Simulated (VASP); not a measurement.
Here is a VASP 6.6.1 calculation.

Contents of INCAR:

```
SYSTEM = PrScO
  PREC = Accurate
  ENCUT = 600
  EDIFF = 1E-6
  ISMEAR = 0
  SIGMA = 0.2
  LREAL = .FALSE.
  LASPH = .TRUE.
  NELM = 200
  ALGO = Normal
  ISIF = 2
  LWAVE = .FALSE.
  LCHARG = .TRUE.
  GGA = PE
  LELF = .TRUE.
  LVHAR = .TRUE.
  NBANDS = 37
  GGA_COMPAT = .FALSE.
  LMAXMIX = 6
```

KPOINTS

```
regular mesh
0
G
  4 4 3
  0 0 0
```

POSCAR

```
PrScO
1.0
    4.8199969346     -0.0000000028      0.0000000000
   -2.4099984649      4.1742397929      0.0000000000
    0.0000000000      0.0000000000      5.9722225424
Pr Sc O
2 2 2
Direct
    0.3333333333      0.6666666667      0.5000000000
    0.6666666667      0.3333333333      0.5000000000
    0.3333333333      0.6666666667      0.0000000000
    0.6666666667      0.3333333333      0.0000000000
    0.0000000000      0.0000000000      0.7334460416
    0.0000000000      0.0000000000      0.2665539584
```

Potentials or basis: VASP PAW PBE potentials, release 64 (Pr_3, Sc_sv, O), 4f in core.

Launch:

```sh
$ cat potpaw_PBE.64/Pr_3/POTCAR potpaw_PBE.64/Sc_sv/POTCAR potpaw_PBE.64/O/POTCAR > POTCAR
$ mpirun -np 1 vasp_std > vasp.out
```

Task: Predict the largest force.

Result: 0.009 eV/Å.

Task: What does it give for the pressure?

Result: 0.1 GPa.

Task: Estimate the band gap on the k mesh.

Result: Zero (bands 28 and 29 overlap by 0.23 eV).

Stress tensor (GPa, compression positive):
```
0.04 0.00 0.00
0.00 0.04 0.00
0.00 0.00 0.35
```

Caveat: the k points lie up to 0.38 Å⁻¹ apart; spin-orbit coupling is left out, which moves the levels of the heavy elements; the 4f electrons are frozen in the core, so they carry no moment and show no levels; the run has no spin polarisation. With open d or f shells a metallic result of PBE can be an artefact of self-interaction; +U or a hybrid may open a gap.

Run time: the PBE single point behind this (6 atoms in its input) took 74 s of wall time on one MPI rank of Intel Xeon Platinum 8488C (Sapphire Rapids). The host was shared with other jobs, which can slow a run.
